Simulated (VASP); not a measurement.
Wanted: the native input for a VASP 6.6.1 run.

```
Task                   : single point
Functional             : r2SCAN
Potentials or basis    : VASP PAW PBE potentials, release 64 (Os, H)
Cutoff                 : 660 eV
k mesh                 : 8 × 8 × 8
Occupations            : fermi-dirac, width 0.1 eV
Spin                   : no spin polarisation
Dipole correction      : no
Further INCAR settings : ALGO = Normal; EDIFF = 1e-06; NBANDS = 21
```

The system is H3Os.

```
Os H
1.0
     4.10608    0.00000    0.00000
     0.00000    4.10608    0.00000
     0.00000    0.00000    4.10608
Os H
2 6
Direct
  0.00000 0.00000 0.00000
  0.50000 0.50000 0.50000
  0.25000 0.00000 0.50000
  0.50000 0.75000 0.00000
  0.75000 0.00000 0.50000
  0.50000 0.25000 0.00000
  0.00000 0.50000 0.75000
  0.00000 0.50000 0.25000
```

One way to write it, as run:

POSCAR

```
H3Os
1.0
    4.1060790000      0.0000000000      0.0000000000
    0.0000000000      4.1060790000      0.0000000000
    0.0000000000      0.0000000000      4.1060790000
Os H
2 6
Direct
    0.0000000000      0.0000000000      0.0000000000
    0.5000000000      0.5000000000      0.5000000000
    0.2500000000      0.0000000000      0.5000000000
    0.5000000000      0.7500000000      0.0000000000
    0.7500000000      0.0000000000      0.5000000000
    0.5000000000      0.2500000000      0.0000000000
    0.0000000000      0.5000000000      0.7500000000
    0.0000000000      0.5000000000      0.2500000000
```

INCAR.step1

```
PREC = Accurate
ENCUT = 660
ISMEAR = -1
SIGMA = 0.1
LREAL = F
LASPH = T
NELM = 120
NBANDS = 21
GGA = PE
ALGO = Normal
EDIFF = 1E-5
LWAVE = T
LCHARG = F
GGA_COMPAT = F
```

INCAR.step2

```
PREC = Accurate
ENCUT = 660
EDIFF = 1E-6
ISMEAR = -1
SIGMA = 0.1
LREAL = F
LASPH = T
NELM = 120
ALGO = Normal
ISIF = 2
LWAVE = F
LCHARG = T
METAGGA = R2SCAN
LMIXTAU = T
LELF = T
LVHAR = T
NBANDS = 21
ISTART = 1
GGA_COMPAT = F
```

KPOINTS

```
regular mesh
0
Gamma
  8 8 8
```

Potentials or basis: VASP PAW PBE potentials, release 64 (Os, H).

Launch:

```console
$ cat potpaw_PBE.64/Os/POTCAR potpaw_PBE.64/H/POTCAR > POTCAR
$ cp INCAR.step1 INCAR
$ mpirun -np 1 vasp_std > vasp.out
$ cp INCAR.step2 INCAR
$ mpirun -np 1 vasp_std > vasp.out
```

It gave:

| Item | Value |
| --- | --- |
| Pressure | -43.2 GPa |
| Band gap on the k mesh | zero (bands 11 and 12 overlap by 1.36 eV) |

Caveat: the cell stands under tension; the PAW data sets were made with another functional, which shifts forces and pressure a little; spin-orbit coupling is left out, which moves the levels of the heavy elements.

It took 4.2 min on 1 thread of Intel Xeon 8481C (shared host), peak memory 0.25 GiB.
